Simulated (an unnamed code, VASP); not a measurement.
# One calculation of Nb2O7, two programs

```
CELL_PARAMETERS angstrom
0.00000 5.28450 5.28450
5.28450 0.00000 5.28450
5.28450 5.28450 0.00000
ATOMIC_POSITIONS crystal
Nb 0.12500 0.12500 0.12500
Nb 0.62500 0.12500 0.12500
Nb 0.12500 0.12500 0.62500
Nb 0.12500 0.62500 0.12500
O 0.43474 0.06526 0.06526
O 0.81526 0.18474 0.81526
O 0.06526 0.43474 0.43474
O 0.18474 0.81526 0.18474
O 0.06526 0.43474 0.06526
O 0.81526 0.81526 0.18474
O 0.43474 0.06526 0.43474
O 0.18474 0.18474 0.81526
O 0.81526 0.18474 0.18474
O 0.06526 0.06526 0.43474
O 0.18474 0.81526 0.81526
O 0.43474 0.43474 0.06526
O 0.75000 0.75000 0.75000
O 0.50000 0.50000 0.50000
```

Alike in both runs: task electric field gradients; functional PBEsol; k mesh 6 × 6 × 6; occupations fermi-dirac, width 0.05 eV; no spin polarisation.

|  | VASP | unnamed code |
| --- | --- | --- |
| version | VASP 6.6.1 | unnamed code |
| potentials or method | VASP PAW PBE potentials, release 64 (Nb_sv, O) | plane-wave PAW, scalar-relativistic |
| plane-wave cutoff (eV) | 520 | 420 |
| valence electrons in the cell | 136 | 136 |

```tsv
	VASP	unnamed code	unnamed code less VASP
pressure (GPa)	-2.0	-1.7	+0.28
rms of the force components (eV/Å)	0.106	0.097	-0.0090
size of Vzz on the site where it differs most (V/Å²)	34.7	30.6	-4.08
```

VASP's potentials were made for PBE, not for PBEsol, and the unnamed code warns of the same on its side. Atom by atom the forces differ by 0.009 eV/Å (rms over components). With one functional, cell and mesh, what is left measures potentials, basis and numerics.

Time and hardware:

|  | VASP | unnamed code |
| --- | --- | --- |
| wall time | not given | 25 s |
| run on | 1 core | 1 thread |
| processor | AMD EPYC 7R43 (Zen 3) | AMD EPYC 9R14 (Zen 4) |
| launch command | `mpirun -np 1 vasp_std > vasp.out` | `dft run input.yaml --threads 1 --pin off --max-ram 3072MiB --backend cpu --events-out ev --progress --plain --runs-dir out` |

Each time is that of a single run on a host shared with other jobs, which can slow it. A time includes anything else that the run computed. The unnamed code was a development build. These times show the scale of the cost.
